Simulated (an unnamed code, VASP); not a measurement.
## Two plane-wave programs on Ti2NbC3

File INCAR:

```
  ALGO = Normal
  EDIFF = 1E-7
  EDIFFG = -0.04
  ENCUT = 600
  GGA = PE
  IBRION = 2
  ISIF = 3
  ISMEAR = 0
  LASPH = T
  LCHARG = F
  LREAL = F
  LWAVE = F
  NELM = 80
  NSW = 90
  PREC = Accurate
  SIGMA = 0.1
```

KPOINTS

```
k-points
0
Gamma
  6 6 4
```

File POSCAR:

```
Ti2NbC3
1.0
    4.9917553600      0.0000000000      0.0000000000
   -2.4958776800      4.3229869500      0.0000000000
    0.0000000000      0.0000000000      3.8824631300
Ti Nb C
2 1 3
Direct
    0.6666666700      0.3333333300      0.0000000000
    0.3333333300      0.6666666700      0.0000000000
    0.0000000000      0.0000000000      0.0000000000
    0.5000000000      0.0000000000      0.5000000000
    0.5000000000      0.5000000000      0.5000000000
    0.0000000000      0.5000000000      0.5000000000
```

Input for the unnamed code:

```yaml
crystal:
  lattice:
    - [4.99175536, 0.0, 0.0]
    - [-2.49587768, 4.32298695, 0.0]
    - [0.0, 0.0, 3.88246313]
  atoms:
    - { symbol: Ti, position: [0.66666667, 0.33333333, 0.0] }
    - { symbol: Ti, position: [0.33333333, 0.66666667, 0.0] }
    - { symbol: Nb, position: [0.0, 0.0, 0.0] }
    - { symbol: C, position: [0.5, 0.0, 0.5] }
    - { symbol: C, position: [0.5, 0.5, 0.5] }
    - { symbol: C, position: [0.0, 0.5, 0.5] }
basis:
  ecutwfc: 420
kpoints:
  mp_grid: { grid: [6, 6, 4] }
hamiltonian:
  xc: pbe
scf:
  occupations: { method: gaussian, width: 0.1 }
  lower_state_search: "off"
output:
  forces: true
  stress: true
  eigenvalues: true
relax:
  adjacent_minimum: "off"
  f_tol: 0.04
  max_steps: 70
  cell: { stress_tol: 0.4 }
```

Change from the starting cell: species swapped into the CeAl3Pd2 type (P6/mmm, No. 191).

Alike in both runs: task relaxation of cell and atoms; functional PBE; k mesh 6 × 6 × 4; occupations gaussian, width 0.1 eV; no spin polarisation.

```csv
,VASP,unnamed code
version,VASP 6.6.1,unnamed code
potentials or method,"VASP PAW PBE potentials, release 64 (Ti_sv, Nb_sv, C), cutoff 600 eV","scalar-relativistic, plane waves, PAW"
valence electrons in the cell,49,49
```

|  | VASP | unnamed code | unnamed code less VASP |
| --- | --- | --- | --- |
| gap on the k mesh at the Fermi level, each at its own relaxed structure (eV) | none | none | - |
| relaxed volume (Å³/atom) | 11.52 | 11.51 | -0.004 |
| relaxed cell length with the largest relative difference (Å) | 2.948 | 2.947 | -0.0012 |

A gap of «none» marks a metal or a gap that the smearing closes.

The k mesh is coarse, so the values compare programs but aren't converged. Noted on VASP's run: the volume moved by over 15 %.

Time and hardware:

|  | unnamed code | VASP |
| --- | --- | --- |
| wall time | 35 s | not given |
| run on | 1 thread | 1 core |
| processor | Arm Neoverse V1 | Intel Xeon 6975P-C (Granite Rapids) |
| launch command | `dft run input.yaml --threads 1 --pin off --max-ram 2560MiB --backend cpu --events-out ev --progress --plain --runs-dir out` | `mpirun -np 1 vasp_std > vasp.out` |

Each run was timed once on a host shared with other jobs, which can slow it. The unnamed code's time covers its whole relaxation, of 9 steps. The unnamed code was a development build.
